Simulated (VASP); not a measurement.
Wanted: the native input for a VASP 6.6.1 run.

```
Task                   : single point
Functional             : LDA
Potentials or basis    : VASP PAW LDA potentials, release 64 (In_d, P)
Cutoff                 : 500 eV
k mesh                 : 10 × 10 × 10
Occupations            : gaussian, width 0.01 eV
Spin                   : no spin polarisation
Dipole correction      : no
Further INCAR settings : ALGO = Normal; EDIFF = 1e-06; NBANDS = 16
```

The structure of InP lies in POSCAR:

```
InP
1.0
    0.0000000000      2.9135471588      2.9135471588
    2.9135471588      0.0000000000      2.9135471588
    2.9135471588      2.9135471588      0.0000000000
In P
1 1
Direct
    0.0000000000      0.0000000000      0.0000000000
    0.7500000000      0.7500000000      0.7500000000
```

The input as run:

INCAR

```
ALGO     = Normal         # electronic algorithm
EDIFF    = 1E-6           # SCF threshold, eV
ENCUT    = 500            # plane-wave cutoff, eV
GGA      = CA             # functional
GGA_COMPAT= F            
ISIF     = 2              # what is computed and relaxed
ISMEAR   = 0              # smearing method
LASPH    = T              # aspherical terms in the spheres
LCHARG   = F              # write CHGCAR
LREAL    = F              # projectors in reciprocal space
LWAVE    = F              # write WAVECAR
NBANDS   = 16             # bands
NELM     = 120            # most SCF steps
PREC     = Accurate       # precision mode
SIGMA    = 0.01           # smearing width, eV
```

KPOINTS

```
k-points
0
Gamma
  10 10 10
```

Potentials or basis: VASP PAW LDA potentials, release 64 (In_d, P).

Command:

```bash
$ cat potpaw_LDA.64/In_d/POTCAR potpaw_LDA.64/P/POTCAR > POTCAR
$ mpirun -np 1 vasp_std > vasp.out
```

Results of the run:

```yaml
Pressure: 0.0 GPa
Band_gap_on_the_k_mesh: 0.61 eV
```

Caveat: semilocal functionals underestimate gaps, and a narrow one can read as zero; spin-orbit coupling is left out, which moves the levels of the heavy elements.

It took 33 s on 1 thread of Intel Xeon 8481C, on a shared host, peak memory 0.17 GiB.
